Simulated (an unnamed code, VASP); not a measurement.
## One calculation of ScTi2O2, two programs

```xyz
5
Lattice="1.5240 0.8799 7.4094 -1.5240 0.8799 7.4094 0.0000 -1.7598 7.4094" Properties=species:S:1:pos:R:3 pbc="T T T"
Sc    0.0000    0.0000    0.0000
Ti    0.0000    0.0000   17.3938
Ti    0.0000    0.0000    4.8344
O     0.0000    0.0000    8.7071
O     0.0000    0.0000   13.5211
```

Alike in both runs: functional PBE; k mesh 12 × 12 × 12; occupations gaussian, width 0.1 eV; no spin polarisation.

The unnamed code relaxed the structure, and its values are those at the end. VASP's run is a single point on that final structure, the one shown.

```csv
,VASP,unnamed code
version,VASP 6.6.1,unnamed code
potentials or method,"VASP PAW PBE potentials, release 64 (Sc_sv, Ti_sv, O)","scalar-relativistic, plane waves, PAW"
plane-wave cutoff (eV),520,420
valence electrons in the cell,47,47
```

The unnamed code gave:

| Item | Value |
| --- | --- |
| gap on the k mesh at the Fermi level (eV) | none |
| pressure (GPa) | 0.0 |
| rms of the force components (eV/Å) | 0.001 |

Problem. What did VASP give for the same quantities?

Solution. gap on the k mesh at the Fermi level (eV): none; pressure (GPa): 0.6; rms of the force components (eV/Å): 0.022.

A gap of «none» marks a metal or a gap that the smearing closes.

Time and hardware:

- unnamed code: 37 s of wall time on 1 thread of an AMD EPYC 9R45 (Zen 5), started by `dft run input.yaml --threads 1 --pin off --max-ram 2560MiB --backend cpu --events-out ev --progress --plain --runs-dir out`.

Each run was timed once on a shared host, so it is rough. The unnamed code's time covers its whole relaxation, of 5 steps. The unnamed code was a development build.
